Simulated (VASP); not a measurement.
# PbS (Fm-3m) in VASP: single point with PBE0

Aim: the single point of PbS with PBE0.

Everything below comes from runs of VASP 6.6.1. Logs are shortened: lines on timing, memory, paths and dates and some standing lists are left out, and cuts for length are marked.

### 1 The cell of the first run

The structure is cubic, space group Fm-3m (No. 225). The conventional cell has a = 5.974 Å, b = 5.974 Å, c = 5.974 Å, α = 90.00°, β = 90.00°, γ = 90.00°. Within 3.9 Å of Pb (site symmetry m-3m) lie 6 S at 2.99 Å. Within 3.9 Å of S (site symmetry m-3m) lie 6 Pb at 2.99 Å.

### 2 Single point, PBE0

Contents of POSCAR:

```
PbS
1.0
    0.0000000000      2.9872326701      2.9872326701
    2.9872326701      0.0000000000      2.9872326701
    2.9872326701      2.9872326701      0.0000000000
Pb S
1 1
Direct
    0.0000000000      0.0000000000      0.0000000000
    0.5000000000      0.5000000000      0.5000000000
```

Contents of INCAR.step1:

```
SYSTEM = PbS
  PREC = Accurate
  ENCUT = 520
  EDIFF = 1E-5
  ISMEAR = 0
  SIGMA = 0.01
  LREAL = .FALSE.
  LASPH = .TRUE.
  NELM = 60
  ALGO = Normal
  ISIF = 2
  LWAVE = .TRUE.
  LCHARG = .FALSE.
  GGA = PE
  NBANDS = 17
```

Contents of INCAR.step2:

```
SYSTEM = PbS
  PREC = Accurate
  ENCUT = 520
  EDIFF = 1E-6
  ISMEAR = 0
  SIGMA = 0.01
  LREAL = .FALSE.
  LASPH = .TRUE.
  NELM = 60
  ALGO = Normal
  ISIF = 2
  LWAVE = .FALSE.
  LCHARG = .FALSE.
  GGA = PE
  LHFCALC = .TRUE.
  AEXX = 0.25
  PRECFOCK = Normal
  ISTART = 1
  NBANDS = 17
```

Contents of KPOINTS:

```
Automatic mesh
0
G
  6 6 6
  0 0 0
```

Potentials or basis: VASP PAW PBE potentials, release 64 (Pb_d, S).

Run with:

```bash
> cat potpaw_PBE.64/Pb_d/POTCAR potpaw_PBE.64/S/POTCAR > POTCAR
> cp INCAR.step1 INCAR
> mpirun -np 1 vasp_std > vasp.out
> cp INCAR.step2 INCAR
> mpirun -np 1 vasp_std > vasp.out
```

OUTCAR:

```text
SYSTEM = PbS
   PREC = Accurate
   ENCUT = 520
   EDIFF = 1E-6
   ISMEAR = 0
   LREAL = .FALSE.
   LASPH = .TRUE.
   NELM = 60
   ISIF = 2
   GGA = PE
   LHFCALC = .TRUE.
   AEXX = 0.25
   PRECFOCK = Normal
   ISTART = 1

 ion  position               nearest neighbor table
   1  0.000  0.000  0.000-   2 2.99   2 2.99   2 2.99   2 2.99   2 2.99   2 2.99
   2  0.500  0.500  0.500-   1 2.99   1 2.99   1 2.99   1 2.99   1 2.99   1 2.99

  LATTYP: Found a face centered cubic cell.
 ALAT       =     5.9744653402

  Lattice vectors:

 A1 = (   0.0000000000,   2.9872326701,   2.9872326701)
 A2 = (   2.9872326701,   0.0000000000,   2.9872326701)
 A3 = (   2.9872326701,   2.9872326701,   0.0000000000)

Analysis of symmetry for initial positions (statically):
=====================================================================
 Subroutine PRICEL returns:
 Original cell was already a primitive cell.

 Routine SETGRP: Setting up the symmetry group for a
 face centered cubic supercell.

 Subroutine GETGRP returns: Found 48 space group operations
 (whereof 48 operations were pure point group operations)
 out of a pool of 48 trial point group operations.

The static configuration has the point symmetry O_h .

Analysis of symmetry for dynamics (positions and initial velocities):
=====================================================================
 Subroutine PRICEL returns:
 Original cell was already a primitive cell.

 Routine SETGRP: Setting up the symmetry group for a
 face centered cubic supercell.

 Subroutine GETGRP returns: Found 48 space group operations
 (whereof 48 operations were pure point group operations)
 out of a pool of 48 trial point group operations.

The dynamic configuration has the point symmetry O_h .

 Subroutine INISYM returns: Found 48 space group operations
 (whereof 48 operations are pure point group operations),
 and found     1 'primitive' translations

----------------------------------------------------------------------------------------

                                     Primitive cell

  volume of cell :      53.3135

  direct lattice vectors                    reciprocal lattice vectors
     0.000000000  2.987232670  2.987232670    -0.167378994  0.167378994  0.167378994
     2.987232670  0.000000000  2.987232670     0.167378994 -0.167378994  0.167378994
     2.987232670  2.987232670  0.000000000     0.167378994  0.167378994 -0.167378994

  length of vectors
     4.224584956  4.224584956  4.224584956     0.289908922  0.289908922  0.289908922

  position of ions in fractional coordinates (direct lattice)
     0.000000000  0.000000000  0.000000000
     0.500000000  0.500000000  0.500000000

  ion indices of the primitive-cell ions
   primitive index   ion index
                 1           1
                 2           2

----------------------------------------------------------------------------------------

 KPOINTS: Automatic mesh

Automatic generation of k-mesh.
 Grid dimensions read from file:
 generate k-points for:    6    6    6

 Generating k-lattice:

  Cartesian coordinates                     Fractional coordinates (reciprocal lattice)
    -0.027896499  0.027896499  0.027896499     0.166666667  0.000000000  0.000000000
     0.027896499 -0.027896499  0.027896499     0.000000000  0.166666667  0.000000000
     0.027896499  0.027896499 -0.027896499     0.000000000  0.000000000  0.166666667

  Length of vectors
     0.048318154  0.048318154  0.048318154

  Shift w.r.t. Gamma in fractional coordinates (k-lattice)
     0.000000000  0.000000000  0.000000000

 Subroutine IBZKPT returns following result:
 ===========================================

 Found     16 irreducible k-points:

 Following reciprocal coordinates:
            Coordinates               Weight
  0.000000  0.000000  0.000000      1.000000
  0.166667  0.000000  0.000000      8.000000
  0.333333  0.000000  0.000000      8.000000
  0.500000  0.000000  0.000000      4.000000
  0.166667  0.166667  0.000000      6.000000
  0.333333  0.166667  0.000000     24.000000
[... 8 lines left out ...]
 -0.333333  0.333333  0.166667     24.000000
 -0.333333  0.500000  0.166667     12.000000
   k-points           NKPTS =     16   k-points in BZ     NKDIM =    216   number of bands    NBANDS=     17
   number of dos      NEDOS =    301   number of ions     NIONS =      2
   total plane-waves  NPLWV =  32768
   dimension x,y,z NGX =    32 NGY =   32 NGZ =   32
   dimension x,y,z NGXF=    64 NGYF=   64 NGZF=   64
   ions per type =               1   1
   NGX,Y,Z   is equivalent  to a cutoff of  12.59, 12.59, 12.59 a.u.
   NGXF,Y,Z  is equivalent  to a cutoff of  25.19, 25.19, 25.19 a.u.
 SYSTEM =  PbS
   PREC   = accura    normal or accurate (medium, high low for compatibility)
   ISTART =      1    job   : 0-new  1-cont  2-samecut
   ICHARG =      0    charge: 1-file 2-atom 10-const
   ISPIN  =      1    spin polarized calculation?
   LNONCOLLINEAR =      F non collinear calculations
   LSORBIT =      F    spin-orbit coupling
   LASPH  =      T    aspherical Exc in radial PAW
   ENCUT  =  520.0 eV  38.22 Ry    6.18 a.u.   7.85  7.85  7.85*2*pi/ulx,y,z
   NELM   =     60;   NELMIN=  2; NELMDL=  0     # of ELM steps
   EDIFF  = 0.1E-05   stopping-criterion for ELM
   LREAL  =      F    real-space projection
   EDIFFG = 0.1E-04   stopping-criterion for IOM
   NSW    =      0    number of steps for IOM
   IBRION =     -1    ionic relax: 0-MD 1-quasi-New 2-CG
   NFREE  =      0    steps in history (QN), initial steepest desc. (CG)
   ISIF   =      2    stress and relaxation
   ISYM   =      3    0-nonsym 1-usesym 2-fastsym
   POTIM  = 0.5000    time-step for ionic-motion
   TEBEG  =    0.0;   TEEND  =   0.0 temperature during run
   PSTRESS=    0.0 pullay stress
   NELECT =      20.0000    total number of electrons
   NUPDOWN=      -1.0000    fix difference up-down
   EMIN   =  10.00;   EMAX   =-10.00  energy-range for DOS
   EFERMI =   0.00;   METHOD = LEGACY
   ISMEAR =     0;   SIGMA  =   0.01  broadening in eV -4-tet -1-fermi 0-gaus
   EFERMI_NEDOS =   21; number of points for ismear=-14 and -15
   IALGO  =     38    algorithm
   IMIX   =      1    mixing-type and parameters
     AMIX     =   0.40;   BMIX     =  1.00
     AMIX_MAG =   1.60;   BMIX_MAG =  1.00
  volume/ion in A,a.u.               =      26.66       179.89
  Fermi-wavevector in a.u.,A,eV,Ry     =   1.180699  2.231197 18.967196  1.394050
  Thomas-Fermi vector in A             =   2.316986
   LORBIT       =      0    0 simple, 1 ext, 2 COOP (PROOUT), +10 PAW based schemes
   GGA     = PE    functional components
   LHFCALC =     T    Hartree Fock is set to
   PRECFOCK=normal    Normal, Fast or Accurate (Low or Medium for compatibility)
   ENCUT4O =  -1.0   cutoff for four orbital integrals eV
   NKREDX  =     1    reduce k-point grid by
   NKREDY  =     1    reduce k-point grid by
   NKREDZ  =     1    reduce k-point grid by
   AEXX    =    0.2500 exact exchange contribution
   HFSCREEN=    0.0000 screening length (either q_TF or 0.3 A-1)
   HFSCREENC=   0.0000 screening length for correlation (either q_TF or 0.3 A-1)
   ENCUTFOCK=  -1.0 apply spherical cutoff to Coloumb kernel
   IVDW    =     0    specifies the selected vdW correction
   LEPSILON=     F    determine dielectric tensor
   LRPA    =     F    only Hartree local field effects (RPA)
 non-spin polarized calculation
 Gauss-broadening in eV      SIGMA  =   0.01
  energy-cutoff  :      520.00
  volume of cell :       53.31
 maximum number of plane-waves:      1459
  NGX = 24; NGY = 24; NGZ = 24

 number of electron      20.0000001 magnetization

 Free energy of the ion-electron system (eV)
  ---------------------------------------------------
  ext. energy  EPLUGINS =         0.00000000
  ---------------------------------------------------
  free energy    TOTEN  =       -11.43183087 eV

  energy without entropy =      -11.43183087  energy(sigma->0) =      -11.43183087

 E-fermi :   5.0253     XC(G=0):  -7.5791

 val. band max:        4.9206203369   @ k =   0.5000   0.0000   0.0000
 cond. band min:       6.4119089599   @ k =   0.5000   0.0000   0.0000
 fundamental gap:      1.4912886230
 Fermi energy:         5.0252806736

 k-point     1 :       0.0000    0.0000    0.0000
  band No.  band energies     occupation
      1     -13.7169      2.00000
      2     -13.7169      2.00000
      3     -13.7169      2.00000
      4     -13.7126      2.00000
      5     -13.7126      2.00000
      6     -10.1118      2.00000
[... 9 lines left out ...]
     16      13.0975      0.00000
     17      14.9891      0.00000

 k-point     2 :       0.1667    0.0000    0.0000
  band No.  band energies     occupation
      1     -13.7217      2.00000
      2     -13.7217      2.00000
      3     -13.7160      2.00000
      4     -13.7056      2.00000
      5     -13.7056      2.00000
      6      -9.8688      2.00000
[... 9 lines left out ...]
     16      13.7433      0.00000
     17      16.8995      0.00000

 k-point     3 :       0.3333    0.0000    0.0000
  band No.  band energies     occupation
      1     -13.7380      2.00000
      2     -13.7380      2.00000
      3     -13.7150      2.00000
      4     -13.6849      2.00000
      5     -13.6849      2.00000
      6      -9.2607      2.00000
[... 9 lines left out ...]
     16      15.2469      0.00000
     17      18.7721      0.00000

 k-point     4 :       0.5000    0.0000    0.0000
  band No.  band energies     occupation
      1     -13.7461      2.00000
      2     -13.7461      2.00000
      3     -13.7148      2.00000
      4     -13.6745      2.00000
      5     -13.6745      2.00000
      6      -8.8454      2.00000
[... 9 lines left out ...]
     16      16.7747      0.00000
     17      17.0855      0.00000

 k-point     5 :       0.1667    0.1667    0.0000
  band No.  band energies     occupation
      1     -13.7375      2.00000
      2     -13.7228      2.00000
      3     -13.7067      2.00000
      4     -13.7036      2.00000
      5     -13.7036      2.00000
      6      -9.7814      2.00000
[... 9 lines left out ...]
     16      15.0049      0.00000
     17      15.9771      0.00000

 k-point     6 :       0.3333    0.1667    0.0000
  band No.  band energies     occupation
      1     -13.7639      2.00000
      2     -13.7216      2.00000
      3     -13.7163      2.00000
      4     -13.6917      2.00000
      5     -13.6820      2.00000
      6      -9.2786      2.00000
[... 9 lines left out ...]
     16      16.1906      0.00000
     17      18.0085      0.00000

 k-point     7 :       0.5000    0.1667    0.0000
  band No.  band energies     occupation
      1     -13.7729      2.00000
      2     -13.7308      2.00000
      3     -13.7114      2.00000
      4     -13.6858      2.00000
      5     -13.6724      2.00000
      6      -8.7452      2.00000
[... 9 lines left out ...]
     16      17.0527      0.00000
     17      17.4633      0.00000

 k-point     8 :      -0.3333    0.1667    0.0000
  band No.  band energies     occupation
      1     -13.7573      2.00000
      2     -13.7366      2.00000
      3     -13.7081      2.00000
      4     -13.6849      2.00000
      5     -13.6837      2.00000
      6      -8.8905      2.00000
[... 9 lines left out ...]
     16      16.5573      0.00000
     17      17.7858      0.00000
[... 43 lines left out ...]
      1     -13.8352      2.00000
      2     -13.7295      2.00000
      3     -13.7016      2.00000
      4     -13.6723      2.00000
      5     -13.6666      2.00000
      6      -8.5209      2.00000
[... 9 lines left out ...]
     16      17.9635      0.00000
     17      18.4787      0.00000

 k-point    12 :      -0.3333    0.3333    0.0000
  band No.  band energies     occupation
      1     -13.8045      2.00000
      2     -13.7189      2.00000
      3     -13.7081      2.00000
      4     -13.6868      2.00000
      5     -13.6741      2.00000
      6      -8.4900      2.00000
[... 9 lines left out ...]
     16      16.6905      0.00000
     17      18.5011      0.00000

 k-point    13 :       0.5000    0.5000    0.0000
  band No.  band energies     occupation
      1     -13.8675      2.00000
      2     -13.7404      2.00000
      3     -13.6892      2.00000
      4     -13.6614      2.00000
      5     -13.6614      2.00000
      6      -8.3940      2.00000
[... 9 lines left out ...]
     16      18.9307      0.00000
     17      19.0324      0.00000

 k-point    14 :       0.5000    0.3333    0.1667
  band No.  band energies     occupation
      1     -13.7929      2.00000
      2     -13.7180      2.00000
      3     -13.7180      2.00000
      4     -13.6819      2.00000
      5     -13.6765      2.00000
      6      -8.7852      2.00000
[... 9 lines left out ...]
     16      17.2014      0.00000
     17      17.5065      0.00000

 k-point    15 :      -0.3333    0.3333    0.1667
  band No.  band energies     occupation
      1     -13.8032      2.00000
      2     -13.7228      2.00000
      3     -13.7015      2.00000
      4     -13.6969      2.00000
      5     -13.6682      2.00000
      6      -8.4896      2.00000
[... 9 lines left out ...]
     16      18.0748      0.00000
     17      18.3516      0.00000

 k-point    16 :      -0.3333    0.5000    0.1667
  band No.  band energies     occupation
      1     -13.8363      2.00000
      2     -13.7215      2.00000
      3     -13.7066      2.00000
      4     -13.6821      2.00000
      5     -13.6614      2.00000
      6      -8.3697      2.00000
[... 9 lines left out ...]
     16      18.4662      0.00000
     17      19.0296      0.00000

------------------------ aborting loop because EDIFF is reached ----------------------------------------

  FORCE on cell =-STRESS in cart. coord.  units (eV):
  Direction    XX          YY          ZZ          XY          YZ          ZX
  --------------------------------------------------------------------------------------
  -------------------------------------------------------------------------------------
  Total       -0.1014917     -0.1014917     -0.1014917     -0.0000000      0.0000000      0.0000000
  in kB       -3.0500301     -3.0500301     -3.0500301     -0.0000000      0.0000000      0.0000000
  external PRESSURE =      -3.0500301 kB  Pullay stress =       0.0000000 kB

 VOLUME and BASIS-vectors are now :
 -----------------------------------------------------------------------------
  energy-cutoff  :      520.00
  volume of cell :       53.31
      direct lattice vectors                 reciprocal lattice vectors
     0.000000000  2.987232670  2.987232670    -0.167378994  0.167378994  0.167378994
     2.987232670  0.000000000  2.987232670     0.167378994 -0.167378994  0.167378994
     2.987232670  2.987232670  0.000000000     0.167378994  0.167378994 -0.167378994

 POSITION                                       TOTAL-FORCE (eV/Angst)
 -----------------------------------------------------------------------------------
      0.00000      0.00000      0.00000        -0.000000      0.000000     -0.000000
      2.98723      2.98723      2.98723         0.000000     -0.000000      0.000000
 -----------------------------------------------------------------------------------
    total drift:                               -0.000000     -0.000000     -0.000000

  FREE ENERGIE OF THE ION-ELECTRON SYSTEM (eV)
  ---------------------------------------------------
  free  energy   TOTEN  =       -11.4318308664 eV

  energy  without entropy=      -11.4318308664  energy(sigma->0) =      -11.43183087
```

Wall time 86 min (1 thread of Oxide Virtual Turin-like, shared host); peak memory 0.18 GiB.

What came out:

- Free energy: -11.4318 eV
- Pressure: -0.3 GPa
- Band gap on the k mesh: 1.49 eV

Caveat: the PAW data sets were made with another functional, which shifts forces and pressure a little; spin-orbit coupling is left out, which moves the levels of the heavy elements. A k mesh can miss the band edges.
